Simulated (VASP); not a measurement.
# Ga (Cmce) in VASP: further runs

Ga is run at these levels: PBEsol; tasks: single point.

Program: VASP 6.6.1. These are calculated values, not measurements. Logs are shortened: lines on timing, memory, paths and dates and some standing lists are left out, and cuts for length are marked.

## Step 1: The cell of the first run

The structure is orthorhombic, space group Cmce (No. 64). The conventional cell has a = 4.342 Å, b = 7.355 Å, c = 4.524 Å, α = 90.00°, β = 90.00°, γ = 90.00°. Ga (site symmetry m) has 7 Ga at 2.39 to 2.68 Å within 3.2 Å.

## Step 2: Single point, PBEsol

Contents of INCAR:

```
  PREC = Accurate
  ENCUT = 520
  EDIFF = 1E-7
  ISMEAR = -1
  SIGMA = 0.05
  LREAL = F
  LASPH = T
  NELM = 60
  ALGO = Normal
  ISIF = 2
  LWAVE = F
  LCHARG = F
  GGA = PS
  NBANDS = 34
```

Contents of KPOINTS:

```
Automatic mesh
0
Gamma
  6 6 5
```

Contents of POSCAR:

```
Ga
1.0
    2.1710400000     -3.6772800000      0.0000000000
    2.1710400000      3.6772800000      0.0000000000
    0.0000000000      0.0000000000      4.5240000000
Ga
4
Direct
    0.3451000000      0.6549000000      0.4190000000
    0.1549000000      0.8451000000      0.9190000000
    0.6549000000      0.3451000000      0.5810000000
    0.8451000000      0.1549000000      0.0810000000
```

Potentials or basis: VASP PAW PBE potentials, release 64 (Ga_d).

Command:

```sh
cat potpaw_PBE.64/Ga_d/POTCAR > POTCAR
mpirun -np 1 vasp_std > vasp.out
```

OUTCAR:

```text
PREC = Accurate
   ENCUT = 520
   EDIFF = 1E-7
   ISMEAR = -1
   LREAL = F
   LASPH = T
   NELM = 60
   ISIF = 2
   GGA = PS

 ion  position               nearest neighbor table
   1  0.345  0.655  0.419-   3 2.39   4 2.66   4 2.66   2 2.66   2 2.66   3 2.68   3 2.68
   2  0.155  0.845  0.919-   4 2.39   3 2.66   3 2.66   1 2.66   1 2.66   4 2.68   4 2.68
   3  0.655  0.345  0.581-   1 2.39   2 2.66   2 2.66   4 2.66   4 2.66   1 2.68   1 2.68
   4  0.845  0.155  0.081-   2 2.39   1 2.66   1 2.66   3 2.66   3 2.66   2 2.68   2 2.68

  LATTYP: Found a base centered orthorhombic cell.
 ALAT       =     4.3420800000
 B/A-ratio  =     1.6937873093
 C/A-ratio  =     1.0418969710

  Lattice vectors:

 A1 = (   2.1710400000,  -3.6772800000,   0.0000000000)
 A2 = (   2.1710400000,   3.6772800000,   0.0000000000)
 A3 = (   0.0000000000,   0.0000000000,   4.5240000000)

Analysis of symmetry for initial positions (statically):
=====================================================================
 Subroutine PRICEL returns:
 Original cell was already a primitive cell.

 Routine SETGRP: Setting up the symmetry group for a
 base centered orthorhombic supercell.

 Subroutine GETGRP returns: Found  8 space group operations
 (whereof  4 operations were pure point group operations)
 out of a pool of  8 trial point group operations.

The static configuration has the point symmetry C_2h.
 The point group associated with its full space group is D_2h.

Analysis of symmetry for dynamics (positions and initial velocities):
=====================================================================
 Subroutine PRICEL returns:
 Original cell was already a primitive cell.

 Routine SETGRP: Setting up the symmetry group for a
 base centered orthorhombic supercell.

 Subroutine GETGRP returns: Found  8 space group operations
 (whereof  4 operations were pure point group operations)
 out of a pool of  8 trial point group operations.

The dynamic configuration has the point symmetry C_2h.
 The point group associated with its full space group is D_2h.

 Subroutine INISYM returns: Found  8 space group operations
 (whereof  4 operations are pure point group operations),
 and found     1 'primitive' translations

----------------------------------------------------------------------------------------

                                     Primitive cell

  volume of cell :      72.2349

  direct lattice vectors                    reciprocal lattice vectors
     2.171040000 -3.677280000  0.000000000     0.230304370 -0.135970065  0.000000000
     2.171040000  3.677280000  0.000000000     0.230304370  0.135970065  0.000000000
     0.000000000  0.000000000  4.524000000     0.000000000  0.000000000  0.221043324

  length of vectors
     4.270339902  4.270339902  4.524000000     0.267447119  0.267447119  0.221043324

  position of ions in fractional coordinates (direct lattice)
     0.345100000  0.654900000  0.419000000
     0.154900000  0.845100000  0.919000000
     0.654900000  0.345100000  0.581000000
     0.845100000  0.154900000  0.081000000

  ion indices of the primitive-cell ions
   primitive index   ion index
                 1           1
                 2           2
                 3           3
                 4           4

----------------------------------------------------------------------------------------

 KPOINTS: Automatic mesh

Automatic generation of k-mesh.
 Grid dimensions read from file:
 generate k-points for:    6    6    5

 Generating k-lattice:

  Cartesian coordinates                     Fractional coordinates (reciprocal lattice)
     0.038384062 -0.022661677  0.000000000     0.166666667  0.000000000  0.000000000
     0.038384062  0.022661677  0.000000000     0.000000000  0.166666667  0.000000000
     0.000000000  0.000000000  0.044208665     0.000000000  0.000000000  0.200000000

  Length of vectors
     0.044574520  0.044574520  0.044208665

  Shift w.r.t. Gamma in fractional coordinates (k-lattice)
     0.000000000  0.000000000  0.000000000

 Subroutine IBZKPT returns following result:
 ===========================================

 Found     39 irreducible k-points:

 Following reciprocal coordinates:
            Coordinates               Weight
  0.000000  0.000000  0.000000      1.000000
  0.166667 -0.000000  0.000000      4.000000
  0.333333  0.000000  0.000000      4.000000
  0.500000  0.000000  0.000000      2.000000
  0.166667  0.166667  0.000000      2.000000
  0.333333  0.166667  0.000000      4.000000
[... 16 lines left out ...]
  0.333333  0.333333  0.200000      4.000000
  0.500000  0.333333  0.200000      8.000000
 [... further k-points ...]
   k-points           NKPTS =     39   k-points in BZ     NKDIM =     39   number of bands    NBANDS=     34
   number of dos      NEDOS =    301   number of ions     NIONS =      4
   total plane-waves  NPLWV =  36864
   dimension x,y,z NGX =    32 NGY =   32 NGZ =   36
   dimension x,y,z NGXF=    64 NGYF=   64 NGZF=   72
   ions per type =               4
   NGX,Y,Z   is equivalent  to a cutoff of  12.46, 12.46, 13.23 a.u.
   NGXF,Y,Z  is equivalent  to a cutoff of  24.92, 24.92, 26.46 a.u.
 SYSTEM =  unknown system
   PREC   = accura    normal or accurate (medium, high low for compatibility)
   ISTART =      0    job   : 0-new  1-cont  2-samecut
   ICHARG =      2    charge: 1-file 2-atom 10-const
   ISPIN  =      1    spin polarized calculation?
   LNONCOLLINEAR =      F non collinear calculations
   LSORBIT =      F    spin-orbit coupling
   LASPH  =      T    aspherical Exc in radial PAW
   ENCUT  =  520.0 eV  38.22 Ry    6.18 a.u.   7.94  7.94  8.41*2*pi/ulx,y,z
   NELM   =     60;   NELMIN=  2; NELMDL= -5     # of ELM steps
   EDIFF  = 0.1E-06   stopping-criterion for ELM
   LREAL  =      F    real-space projection
   EDIFFG = 0.1E-05   stopping-criterion for IOM
   NSW    =      0    number of steps for IOM
   IBRION =     -1    ionic relax: 0-MD 1-quasi-New 2-CG
   NFREE  =      0    steps in history (QN), initial steepest desc. (CG)
   ISIF   =      2    stress and relaxation
   ISYM   =      2    0-nonsym 1-usesym 2-fastsym
   POTIM  = 0.5000    time-step for ionic-motion
   TEBEG  =    0.0;   TEEND  =   0.0 temperature during run
   PSTRESS=    0.0 pullay stress
   NELECT =      52.0000    total number of electrons
   NUPDOWN=      -1.0000    fix difference up-down
   EMIN   =  10.00;   EMAX   =-10.00  energy-range for DOS
   EFERMI =   0.00;   METHOD = LEGACY
   ISMEAR =    -1;   SIGMA  =   0.05  broadening in eV -4-tet -1-fermi 0-gaus
   EFERMI_NEDOS =   21; number of points for ismear=-14 and -15
   IALGO  =     38    algorithm
   IMIX   =      4    mixing-type and parameters
     AMIX     =   0.40;   BMIX     =  1.00
     AMIX_MAG =   1.60;   BMIX_MAG =  1.00
  volume/ion in A,a.u.               =      18.06       121.87
  Fermi-wavevector in a.u.,A,eV,Ry     =   1.467214  2.772633 29.289507  2.152718
  Thomas-Fermi vector in A             =   2.582859
   LORBIT       =      0    0 simple, 1 ext, 2 COOP (PROOUT), +10 PAW based schemes
   GGA     = PS    functional components
   LHFCALC =     F    Hartree Fock is set to
   AEXX    =    0.0000 exact exchange contribution
   IVDW    =     0    specifies the selected vdW correction
   LEPSILON=     F    determine dielectric tensor
   LRPA    =     F    only Hartree local field effects (RPA)
 non-spin polarized calculation
  energy-cutoff  :      520.00
  volume of cell :       72.23
 maximum number of plane-waves:      1964
   NGX = 15   NGY = 15   NGZ = 17

 number of electron      51.9999988 magnetization

 Free energy of the ion-electron system (eV)
  ---------------------------------------------------
  ext. energy  EPLUGINS =         0.00000000
  ---------------------------------------------------
  free energy    TOTEN  =       -13.34398423 eV

  energy without entropy =      -13.33887941  energy(sigma->0) =      -13.34143182

 E-fermi :   5.6012     XC(G=0): -11.2118

 val. band max:        5.5972300400   @ k =   0.0000   0.0000   0.4000
 cond. band min:       5.6180702175   @ k =   0.0000   0.0000   0.4000
 fundamental gap:      0.0208401775
 Fermi energy:         5.6012121364

 k-point     1 :       0.0000    0.0000    0.0000
  band No.  band energies     occupation
      1      -9.6243      2.00000
      2      -9.6078      2.00000
      3      -9.5862      2.00000
      4      -9.5733      2.00000
      5      -9.5351      2.00000
      6      -9.4944      2.00000
[... 26 lines left out ...]
     33      12.6817      0.00000
     34      13.3541      0.00000

 k-point     2 :       0.1667   -0.0000    0.0000
  band No.  band energies     occupation
      1      -9.6266      2.00000
      2      -9.5989      2.00000
      3      -9.5960      2.00000
      4      -9.5782      2.00000
      5      -9.5133      2.00000
      6      -9.4791      2.00000
[... 26 lines left out ...]
     33      12.2925      0.00000
     34      13.2101      0.00000

 k-point     3 :       0.3333    0.0000    0.0000
  band No.  band energies     occupation
      1      -9.6194      2.00000
      2      -9.6074      2.00000
      3      -9.6056      2.00000
      4      -9.5495      2.00000
      5      -9.5091      2.00000
      6      -9.5056      2.00000
[... 26 lines left out ...]
     33      11.6847      0.00000
     34      13.1665      0.00000
[... 704 lines left out ...]
 k-point    23 :       0.3333    0.3333    0.2000
  band No.  band energies     occupation
      1      -9.6937      2.00000
      2      -9.6105      2.00000
      3      -9.6093      2.00000
      4      -9.5307      2.00000
      5      -9.5123      2.00000
      6      -9.4851      2.00000
[... 26 lines left out ...]
     33      14.0013      0.00000
     34      14.4585      0.00000

 k-point    24 :       0.5000    0.3333    0.2000
  band No.  band energies     occupation
      1      -9.6909      2.00000
      2      -9.6213      2.00000
      3      -9.5911      2.00000
      4      -9.5480      2.00000
      5      -9.5442      2.00000
      6      -9.5174      2.00000
[... 26 lines left out ...]
     33      14.0811      0.00000
     34      14.7544      0.00000

 [... further k-points ...]

------------------------ aborting loop because EDIFF is reached ----------------------------------------

  FORCE on cell =-STRESS in cart. coord.  units (eV):
  Direction    XX          YY          ZZ          XY          YZ          ZX
  --------------------------------------------------------------------------------------
  -------------------------------------------------------------------------------------
  Total        1.5183775      3.1869768      0.6438720      0.0000000      0.0000000      0.0000000
  in kB       33.6777623     70.6874575     14.2811452      0.0000000      0.0000000      0.0000000
  external PRESSURE =      39.5487883 kB  Pullay stress =       0.0000000 kB

 VOLUME and BASIS-vectors are now :
 -----------------------------------------------------------------------------
  energy-cutoff  :      520.00
  volume of cell :       72.23
      direct lattice vectors                 reciprocal lattice vectors
     2.171040000 -3.677280000  0.000000000     0.230304370 -0.135970065  0.000000000
     2.171040000  3.677280000  0.000000000     0.230304370  0.135970065  0.000000000
     0.000000000  0.000000000  4.524000000     0.000000000  0.000000000  0.221043324

 POSITION                                       TOTAL-FORCE (eV/Angst)
 -----------------------------------------------------------------------------------
      2.17104      1.13922      1.89556         0.000000      0.258038     -0.123763
      2.17104      2.53806      4.15756         0.000000     -0.258038     -0.123763
      2.17104     -1.13922      2.62844         0.000000     -0.258038      0.123763
      2.17104     -2.53806      0.36644         0.000000      0.258038      0.123763
 -----------------------------------------------------------------------------------
    total drift:                               -0.000000     -0.000000      0.000000

  FREE ENERGIE OF THE ION-ELECTRON SYSTEM (eV)
  ---------------------------------------------------
  free  energy   TOTEN  =       -13.3439842335 eV

  energy  without entropy=      -13.3388794139  energy(sigma->0) =      -13.34143182
```

It took 42 s on 1 thread of Intel Xeon 6975P-C (Granite Rapids), shared host; peak memory 0.2 GiB.

Results:

- Free energy: -13.3440 eV
- Pressure: 4.0 GPa
- Largest force: 0.286 eV/Å
- Band gap on the k mesh: zero (bands 26 and 27 overlap by 0.86 eV)

Forces on the atoms (eV/Å):
```
Ga   0.000  0.258 -0.124
Ga   0.000 -0.258 -0.124
Ga   0.000 -0.258  0.124
Ga   0.000  0.258  0.124
```

Stress tensor (GPa, compression positive):
```
3.37 0.00 0.00
0.00 7.07 0.00
0.00 0.00 1.43
```

Levels at points of the mesh, in eV from the Fermi level:
| k point | band 23 | band 24 | band 25 | band 26 | band 27 | band 28 | band 29 | band 30 |
| --- | --- | --- | --- | --- | --- | --- | --- | --- |
| (0.00, 0.00, 0.00) | -4.15 | -1.63 | -1.13 | -0.66 | 1.01 | 1.21 | 1.42 | 5.46 |
| (0.50, 0.00, 0.00) | -3.43 | -3.43 | -1.70 | -1.70 | 0.50 | 0.50 | 4.35 | 4.35 |
| (0.50, 0.50, 0.00) | -3.99 | -3.42 | -2.00 | -1.84 | 0.89 | 0.95 | 3.61 | 3.64 |

Caveat: the stress differs along the axes, from 1 to 7 GPa; the PAW data sets were made with another functional, which shifts forces and pressure a little.

## Step 3: Single point, PBEsol

This run uses another cell than the first one, of 18.82 Å³/atom.

Contents of INCAR:

```
PREC = Accurate
ENCUT = 520
EDIFF = 1E-7
ISMEAR = -1
SIGMA = 0.05
LREAL = False
LASPH = True
NELM = 100
ALGO = Fast
ISIF = 2
LWAVE = False
LCHARG = False
GGA = PS
NBANDS = 34
```

Contents of KPOINTS:

```
regular mesh
0
Gamma
  6 6 5
```

POSCAR: that of step 2 with these lines changed.

```diff
@@ -2,4 +2,4 @@
 1.0
-    2.1710400000     -3.6772800000      0.0000000000
-    2.1710400000      3.6772800000      0.0000000000
+    2.2162700000     -3.7538900000      0.0000000000
+    2.2162700000      3.7538900000      0.0000000000
     0.0000000000      0.0000000000      4.5240000000
```

Potentials or basis: VASP PAW PBE potentials, release 64 (Ga_d).

Command:

```sh
cat potpaw_PBE.64/Ga_d/POTCAR > POTCAR
mpirun -np 1 vasp_std > vasp.out
```

It took 40 s on 1 thread of Intel Xeon 6975P-C (Granite Rapids), shared host; peak memory 0.22 GiB.

Results (log left out):

| Property | Result |
| --- | --- |
| Free energy | -13.4046 eV |
| Pressure | 0.9 GPa |
| Largest force | 0.188 eV/Å |
| Band gap on the k mesh | zero (bands 26 and 27 overlap by 0.73 eV) |

Forces on the atoms (eV/Å):
```
Ga   0.000  0.174 -0.073
Ga   0.000 -0.174 -0.073
Ga   0.000 -0.174  0.073
Ga   0.000  0.174  0.073
```

Stress tensor (GPa, compression positive):
```
 0.28  0.00  0.00
 0.00  2.36  0.00
 0.00  0.00 -0.05
```

Levels at points of the mesh, in eV from the Fermi level:
| k point | band 22 | band 23 | band 24 | band 25 | band 26 | band 27 | band 28 | band 29 | band 30 | band 31 |
| --- | --- | --- | --- | --- | --- | --- | --- | --- | --- | --- |
| (0.00, 0.00, 0.00) | -4.37 | -3.86 | -1.60 | -1.41 | -0.67 | 1.00 | 1.18 | 1.21 | 5.31 | 5.47 |
| (0.50, 0.00, 0.00) | -8.69 | -3.40 | -3.40 | -1.45 | -1.45 | 0.67 | 0.67 | 4.27 | 4.27 | 5.50 |
| (0.50, 0.50, 0.00) | -7.40 | -4.04 | -3.29 | -1.80 | -1.61 | 1.07 | 1.10 | 3.51 | 3.76 | 4.49 |

Caveat: the PAW data sets were made with another functional, which shifts forces and pressure a little.

## Step 4: Single point, PBEsol

This run uses another cell than the first one, of 19.21 Å³/atom.

Contents of INCAR:

```
SYSTEM = Ga
PREC = Accurate ; ENCUT = 520
EDIFF = 1E-7 ; ISMEAR = -1
SIGMA = 0.05 ; LREAL = .False.
LASPH = .True. ; NELM = 60
ALGO = Fast ; ISIF = 2
LWAVE = .False. ; LCHARG = .True.
GGA = PS ; LELF = .True.
LVHAR = .True. ; NBANDS = 34
```

Contents of KPOINTS:

```
regular mesh
0
Gamma
  6 6 5
  0 0 0
```

POSCAR: that of step 3 with these lines changed.

```diff
@@ -2,4 +2,4 @@
 1.0
-    2.2162700000     -3.7538900000      0.0000000000
-    2.2162700000      3.7538900000      0.0000000000
+    2.2388850000     -3.7921950000      0.0000000000
+    2.2388850000      3.7921950000      0.0000000000
     0.0000000000      0.0000000000      4.5240000000
```

Command:

```sh
cat potpaw_PBE.64/Ga_d/POTCAR > POTCAR
mpirun -np 1 vasp_std > vasp.out
```

Run time: 68 s. Hardware: 1 thread of Intel Xeon 6975P-C (Granite Rapids), shared host; peak memory 0.23 GiB.

It converged, with:

```
Free energy            : -13.4100 eV
Pressure               : -0.4 GPa
Largest force          : 0.141 eV/Å
Band gap on the k mesh : zero (bands 26 and 27 overlap by 0.66 eV)
```

Forces in eV/Å, atoms in the order of the input:
```
Ga   0.000  0.133 -0.046
Ga   0.000 -0.133 -0.046
Ga   0.000 -0.133  0.046
Ga   0.000  0.133  0.046
```

Stress tensor (GPa, compression positive):
```
-0.74  0.00  0.00
 0.00  0.40  0.00
 0.00  0.00 -0.76
```

Levels at points of the mesh, in eV from the Fermi level:
| k point | band 22 | band 23 | band 24 | band 25 | band 26 | band 27 | band 28 | band 29 | band 30 | band 31 |
| --- | --- | --- | --- | --- | --- | --- | --- | --- | --- | --- |
| (0.00, 0.00, 0.00) | -4.27 | -3.74 | -1.61 | -1.56 | -0.69 | 0.99 | 1.10 | 1.14 | 5.21 | 5.46 |
| (0.50, 0.00, 0.00) | -8.60 | -3.40 | -3.40 | -1.34 | -1.34 | 0.73 | 0.73 | 4.21 | 4.21 | 5.44 |
| (0.50, 0.50, 0.00) | -7.30 | -4.09 | -3.24 | -1.72 | -1.51 | 1.11 | 1.18 | 3.44 | 3.79 | 4.43 |

Caveat: the PAW data sets were made with another functional, which shifts forces and pressure a little.

[end of part 1 of 2]

The gap in the log of VASP goes by the Fermi energy; the results here count the filled bands.